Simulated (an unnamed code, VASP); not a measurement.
One calculation of CsC, two programs

```
Cs C
1.0
     3.84182    0.00000    0.00000
    -1.92091    3.32711    0.00000
     0.00000    0.00000    3.74711
Cs C
1 1
Cartesian
  0.0000 0.0000 0.0000
  1.9209 1.1090 1.8736
```

Alike in both runs: task relaxation of cell and atoms; functional PBE; k mesh 6 × 6 × 4; occupations gaussian, width 0.1 eV; collinear spin.

|  | VASP | unnamed code |
| --- | --- | --- |
| version | VASP 6.6.1 | unnamed code |
| potentials or method | VASP PAW PBE potentials, release 64 (Cs_sv, C), cutoff 600 eV | scalar-relativistic, plane waves, PAW |
| valence electrons in the cell | 13 | 13 |

The unnamed code gave:

| Property | Result |
| --- | --- |
| gap on the k mesh at the Fermi level, each at its own relaxed structure (eV) | 0.69 |
| net moment per atom (μB) | 1.50 |
| size of the moment on the site where the two differ most (μB) | 2.41 |
| relaxed volume (Å³/atom) | 38.75 |
| relaxed length of the cell vector where the two differ most in proportion (Å) | 4.246 |

Q: What did VASP give for the same quantities?

A: gap on the k mesh at the Fermi level, each at its own relaxed structure (eV): 0.67; net moment per atom (μB): 1.50; size of the moment on the site where the two differ most (μB): 1.19; relaxed volume (Å³/atom): 38.57; relaxed length of the cell vector where the two differ most in proportion (Å): 4.228.

Site moments also hang on the region over which each program counts them.

Spin-orbit coupling is off throughout. Noted on VASP's run: the volume moved by over 15 %.

Wall times: PBE cell relaxation in the unnamed code, 18 s on one thread. They ran on Intel Xeon 6975P-C (Granite Rapids). The times give a sense of scale, and aren't a controlled comparison. The hosts were shared, so the times are rough. The unnamed code was a development build.
